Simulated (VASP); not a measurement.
**In3Se: single point with PBE+D3(BJ)**

The system is In3Se.

```
In Se
1.0
     4.80376    0.00000    0.00000
     0.00000    4.80376    0.00000
     0.00000    0.00000    4.80376
In Se
3 1
Direct
  0.00000 0.50000 0.50000
  0.50000 0.00000 0.50000
  0.50000 0.50000 0.00000
  0.00000 0.00000 0.00000
```

```
Program                : VASP 6.6.1
Task                   : single point
Functional             : PBE
Dispersion             : D3(BJ)
Potentials or basis    : VASP PAW PBE potentials, release 64 (In_d, Se)
Cutoff                 : 500 eV
k mesh                 : 4 × 4 × 4
Occupations            : gaussian, width 0.1 eV
Spin                   : no spin polarisation
Dipole correction      : no
Further INCAR settings : ALGO = Normal; EDIFF = 1e-06; NBANDS = 30
```

The pressure is -2.0 GPa, the band gap on the k mesh is zero (an odd number of electrons rules out a gap without spin polarisation) and the dispersion energy per atom is -0.319 eV.

Levels at points of the mesh, in eV from the Fermi level:
| k point | band 21 | band 22 | band 23 | band 24 | band 25 | band 26 |
| --- | --- | --- | --- | --- | --- | --- |
| (0.00, 0.00, 0.00) | -2.30 | -2.30 | 1.07 | 1.07 | 1.07 | 4.12 |
| (0.50, 0.00, 0.00) | -1.75 | -1.09 | -0.16 | -0.16 | 1.35 | 3.62 |
| (0.50, 0.50, 0.00) | -0.90 | -0.75 | -0.75 | 1.31 | 1.72 | 1.72 |
| (0.50, 0.50, 0.50) | -4.19 | -4.19 | -3.26 | 2.96 | 2.96 | 2.96 |

Wall time 26 s on 1 thread of Intel Xeon 8481C, with other jobs on the host, peak memory 0.21 GiB.

Caveat: spin-orbit coupling is left out, which moves the levels of the heavy elements.
